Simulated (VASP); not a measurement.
# TaWSe2S2 (an interface model) in VASP: single point with PBEsol+D3(BJ)

Aim: the single point of TaWSe2S2 (an interface model) with PBEsol+D3(BJ).

All numbers are computed with VASP 6.6.1; they aren't measurements. Logs are shortened: lines on timing, memory, paths and dates and some standing lists are left out, and cuts for length are marked.

### 1 The cell of the first run

The cell holds layers of an interface, 6 atoms: a = 3.257 Å, b = 3.257 Å, c = 24.680 Å, α = 90.00°, β = 90.00°, γ = 120.00°.

### 2 Single point, PBEsol+D3(BJ)

INCAR

```
ALGO = Normal
DIPOL = 0.5 0.5 0.502
EDIFF = 1E-6
ENCUT = 400
GGA = PS
GGA_COMPAT = F
IDIPOL = 3
ISIF = 2
ISMEAR = 0
IVDW = 12
LASPH = T
LCHARG = F
LDIPOL = T
LREAL = F
LWAVE = F
NBANDS = 34
NELM = 120
NELMDL = -8
PREC = Accurate
SIGMA = 0.04
```

KPOINTS

```
k-points
0
Gamma
  12 12 1
```

POSCAR

```
TaWSe2S2
1.0
    3.2573325138      0.0000000000      0.0000000000
   -1.6286662569      2.8209327055      0.0000000000
    0.0000000000      0.0000000000     24.6800000000
Se W S Ta
2 1 2 1
Direct
    0.6666666667      0.3333333333      0.3145189704
    0.6666666667      0.3333333333      0.4500969865
    0.3333333333      0.6666666667      0.3823205839
    0.3333333333      0.6666666667      0.5591364677
    0.3333333333      0.6666666667      0.6861160725
    0.0000000000      0.0000000000      0.6223976288
```

Potentials or basis: VASP PAW PBE potentials, release 64 (Se, W_sv, S, Ta_pv).

The run is started by

```bash
> cat potpaw_PBE.64/Se/POTCAR potpaw_PBE.64/W_sv/POTCAR potpaw_PBE.64/S/POTCAR potpaw_PBE.64/Ta_pv/POTCAR > POTCAR
> mpirun -np 1 vasp_std > vasp.out
```

OUTCAR:

```text
EDIFF = 1E-6
   ENCUT = 400
   GGA = PS
   ISIF = 2
   ISMEAR = 0
   IVDW = 12
   LASPH = T
   LREAL = F
   NELM = 120
   NELMDL = -8
   PREC = Accurate
 IVDW          = 12

 ion  position               nearest neighbor table
   1  0.667  0.333  0.315-   3 2.52   3 2.52   3 2.52
   2  0.667  0.333  0.450-   3 2.52   3 2.52   3 2.52
   3  0.333  0.667  0.382-   2 2.52   2 2.52   2 2.52   1 2.52   1 2.52   1 2.52
   4  0.333  0.667  0.559-   6 2.44   6 2.44   6 2.44
   5  0.333  0.667  0.686-   6 2.45   6 2.45   6 2.45
   6  0.000  0.000  0.622-   4 2.44   4 2.44   4 2.44   5 2.45   5 2.45   5 2.45

  LATTYP: Found a hexagonal cell.
 ALAT       =     3.2573325138
 C/A-ratio  =     7.5767518040

  Lattice vectors:

 A1 = (   3.2573325138,   0.0000000000,   0.0000000000)
 A2 = (  -1.6286662569,   2.8209327055,   0.0000000000)
 A3 = (   0.0000000000,   0.0000000000,  24.6800000000)

Analysis of symmetry for initial positions (statically):
=====================================================================
 Subroutine PRICEL returns:
 Original cell was already a primitive cell.

 Routine SETGRP: Setting up the symmetry group for a
 hexagonal supercell.

 Subroutine GETGRP returns: Found  6 space group operations
 (whereof  6 operations were pure point group operations)
 out of a pool of 24 trial point group operations.

The static configuration has the point symmetry C_3v.

Analysis of symmetry for dynamics (positions and initial velocities):
=====================================================================
 Subroutine PRICEL returns:
 Original cell was already a primitive cell.

 Routine SETGRP: Setting up the symmetry group for a
 hexagonal supercell.

 Subroutine GETGRP returns: Found  6 space group operations
 (whereof  6 operations were pure point group operations)
 out of a pool of 24 trial point group operations.

The dynamic configuration has the point symmetry C_3v.

 Subroutine INISYM returns: Found  6 space group operations
 (whereof  6 operations are pure point group operations),
 and found     1 'primitive' translations

----------------------------------------------------------------------------------------

                                     Primitive cell

  volume of cell :     226.7775

  direct lattice vectors                    reciprocal lattice vectors
     3.257332514  0.000000000  0.000000000     0.306999668  0.177246341  0.000000000
    -1.628666257  2.820932706  0.000000000     0.000000000  0.354492682  0.000000000
[... 99 lines left out ...]
   NUPDOWN=      -1.0000    fix difference up-down
   EMIN   =  10.00;   EMAX   =-10.00  energy-range for DOS
   EFERMI =   0.00;   METHOD = LEGACY
   ISMEAR =     0;   SIGMA  =   0.04  broadening in eV -4-tet -1-fermi 0-gaus
   EFERMI_NEDOS =   21; number of points for ismear=-14 and -15
   IALGO  =     38    algorithm
   IMIX   =      4    mixing-type and parameters
     AMIX     =   0.40;   BMIX     =  1.00
     AMIX_MAG =   1.60;   BMIX_MAG =  1.00
  volume/ion in A,a.u.               =      37.80       255.06
  Fermi-wavevector in a.u.,A,eV,Ry     =   0.982366  1.856403 13.130219  0.965044
  Thomas-Fermi vector in A             =   2.113444
   LORBIT       =      0    0 simple, 1 ext, 2 COOP (PROOUT), +10 PAW based schemes
   GGA     = PS    functional components
   LHFCALC =     F    Hartree Fock is set to
   AEXX    =    0.0000 exact exchange contribution
   IVDW    =    12    specifies the selected vdW correction
   LEPSILON=     F    determine dielectric tensor
   LRPA    =     F    only Hartree local field effects (RPA)
 non-spin polarized calculation
 Gauss-broadening in eV      SIGMA  =   0.04
  energy-cutoff  :      400.00
  volume of cell :      226.78
 maximum number of plane-waves:      4156
 NGX is ok and might be reduce to    24
   NGX = 11   NGY = 11   NGZ = 81

 dipolmoment           0.000000      0.000000     -0.885539 electrons x Angstroem

 number of electron      48.9999998 magnetization

 dipolmoment           0.000000      0.000000      0.042098 electrons x Angstroem

 Free energy of the ion-electron system (eV)
  ---------------------------------------------------
  ext. energy  EPLUGINS =         0.00000000
  ---------------------------------------------------
  free energy    TOTEN  =       -47.84823734 eV

  energy without entropy =      -47.84746276  energy(sigma->0) =      -47.84785005

 E-fermi :   0.0234     XC(G=0):  -5.8924

 val. band max:       -0.0044643125   @ k =   0.2500   0.0000   0.0000
 cond. band min:       0.0724475078   @ k =   0.3333   0.3333   0.0000
 fundamental gap:      0.0769118203
 Fermi energy:         0.0234078392

 k-point     1 :       0.0000    0.0000    0.0000
  band No.  band energies     occupation
      1     -73.8423      2.00000
      2     -38.1116      2.00000
      3     -37.9609      2.00000
      4     -37.9609      2.00000
      5     -34.2344      2.00000
      6     -34.0744      2.00000
[... 692 lines left out ...]
     33       6.0532      0.00000
     34       6.2585      0.00000

------------------------ aborting loop because EDIFF is reached ----------------------------------------

 vacuum level on the upper side and lower side of the slab       (xc-potential included)         0.152        -0.665

 Edisp (eV)   -2.10330

 E8    (eV) :    -1.4262

  FORCE on cell =-STRESS in cart. coord.  units (eV):
  Direction    XX          YY          ZZ          XY          YZ          ZX
  --------------------------------------------------------------------------------------
  -------------------------------------------------------------------------------------
  Total      -0.28134    -0.28134     0.23441     0.00000     0.00000     0.00000
  in kB      -1.98769    -1.98769     1.65609     0.00000     0.00000     0.00000
  external pressure =       -0.77 kB  Pullay stress =        0.00 kB

 VOLUME and BASIS-vectors are now :
 -----------------------------------------------------------------------------
  energy-cutoff  :      400.00
  volume of cell :      226.78
      direct lattice vectors                 reciprocal lattice vectors
     3.257332514  0.000000000  0.000000000     0.306999668  0.177246341  0.000000000
    -1.628666257  2.820932706  0.000000000     0.000000000  0.354492682  0.000000000
     0.000000000  0.000000000 24.680000000     0.000000000  0.000000000  0.040518639

 POSITION                                       TOTAL-FORCE (eV/Angst)
 -----------------------------------------------------------------------------------
      1.62867      0.94031      7.76233         0.000000      0.000000     -0.063610
      1.62867      0.94031     11.10839        -0.000000      0.000000      0.059636
     -0.00000      1.88062      9.43567         0.000000      0.000000      0.000154
     -0.00000      1.88062     13.79949        -0.000000     -0.000000     -0.021948
     -0.00000      1.88062     16.93334        -0.000000      0.000000      0.024359
      0.00000      0.00000     15.36077         0.000000      0.000000      0.001409
 -----------------------------------------------------------------------------------
    total drift:                                0.000000     -0.000000     -0.001234

  FREE ENERGIE OF THE ION-ELECTRON SYSTEM (eV)
  ---------------------------------------------------
  free  energy   TOTEN  =       -49.9515337901 eV

  energy  without entropy=      -49.9507592063  energy(sigma->0) =      -49.95114650

 vacuum level on the upper side and lower side of the slab         5.804         4.966
```

OSZICAR:

```text
N       E                     dE             d eps       ncg     rms          rms(c)
DAV:   1     0.347988034838E+03    0.34799E+03   -0.22076E+04  1524   0.101E+03
DAV:   2    -0.236967816465E+02   -0.37168E+03   -0.36001E+03  1628   0.278E+02
DAV:   3    -0.495079042422E+02   -0.25811E+02   -0.25291E+02  1672   0.707E+01
DAV:   4    -0.502203059362E+02   -0.71240E+00   -0.70706E+00  1632   0.126E+01
[... 33 lines left out ...]
DAV:  38    -0.478482491977E+02   -0.57708E-05   -0.24276E-05  1568   0.425E-02    0.475E-02
DAV:  39    -0.478482456708E+02    0.35269E-05   -0.44119E-06  1552   0.126E-02    0.472E-02
DAV:  40    -0.478482394021E+02    0.62687E-05   -0.26875E-06  1338   0.182E-02    0.409E-02
DAV:  41    -0.478482378119E+02    0.15902E-05   -0.38237E-06  1466   0.212E-02    0.386E-02
DAV:  42    -0.478482373397E+02    0.47219E-06   -0.76615E-06  1586   0.132E-02
   1 F= -.49951534E+02 E0= -.49951146E+02  d E =-.774584E-03
```

It took 10 min on 1 thread of Intel Xeon 8481C, shared host; peak memory 0.37 GiB.

Results:

| Item | Value |
| --- | --- |
| Free energy | -49.9515 eV |
| Largest force | 0.064 eV/Å |
| Band gap on the k mesh | zero (an odd number of electrons rules out a gap without spin polarisation) |
| Dispersion energy per atom | -0.351 eV |

Forces in eV/Å, atoms in the order of the input:
```
Se   0.000  0.000 -0.064
Se   0.000  0.000  0.060
W    0.000  0.000  0.000
S    0.000  0.000 -0.022
S    0.000  0.000  0.024
Ta   0.000  0.000  0.001
```

Levels at points of the mesh, in eV from the Fermi level:
```
           k point  band 20  band 21  band 22  band 23  band 24  band 25  band 26  band 27  band 28  band 29
(0.00, 0.00, 0.00)    -1.14    -1.14    -1.09    -1.09    -0.10     1.30     3.11     3.11     3.27     3.27
(0.50, 0.00, 0.00)    -2.24    -1.59    -1.13    -0.98    -0.73    -0.29     2.63     2.93     3.92     4.01
```

Caveat: the PAW data sets were made with another functional, which shifts forces and pressure a little; spin-orbit coupling is left out, which moves the levels of the heavy elements; an odd number of electrons without spin polarisation forces a metal; a magnetic or distorted state may lie lower.

The gap in the log of VASP goes by the Fermi energy; the results here count the filled bands.